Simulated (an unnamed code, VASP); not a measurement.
# C in VASP and in the unnamed code

```
C
1.0
     0.00000    2.19976    3.34679
     1.21425    0.00000    3.34679
     1.21425    2.19976    0.00000
C
2
Direct
  0.16670 0.83330 0.16670
  0.83330 0.16670 0.83330
```

Change from the starting cell: volume 8.939 Å^3 an atom, stretch along b over the lengths across it, relative to the relaxed cell 1.0465.

Alike in both runs: task single point; functional PBE; dispersion D3(BJ); k mesh 18 × 18 × 18; occupations gaussian, width 0.03 eV; no spin polarisation.

|  | VASP | unnamed code |
| --- | --- | --- |
| version | VASP 6.6.1 | unnamed code |
| potentials or method | VASP PAW PBE potentials, release 64 (C) | scalar-relativistic, plane waves, PAW |
| plane-wave cutoff (eV) | 520 | 520 |
| valence electrons in the cell | 8 | 8 |

The unnamed code gave:

* gap on the k mesh at the Fermi level (eV): 0.06
* least direct gap on the mesh (eV): 0.12
* pressure (GPa): -5.7
* traceless stress, the component that is largest in VASP (GPa): -23.29
* rms of the force components (eV/Å): 0.212

Estimate VASP's values.

gap on the k mesh at the Fermi level (eV): 0.06; least direct gap on the mesh (eV): 0.12; pressure (GPa): -5.2; traceless stress, the component that is largest in VASP (GPa): -23.12; rms of the force components (eV/Å): 0.218.

Atom by atom the forces differ by 0.006 eV/Å (rms over components).

Cost of the runs:

- unnamed code: 4.1 s of wall time on 1 thread of an AMD EPYC 9R45 (Zen 5), started by `dft run input.yaml --threads 1 --pin off --max-ram 2048MiB --backend cpu --events-out ev --progress --plain --runs-dir out`.

Each run was timed once on a shared host, so it is rough. A time includes anything else that the run computed. The unnamed code was a development build.
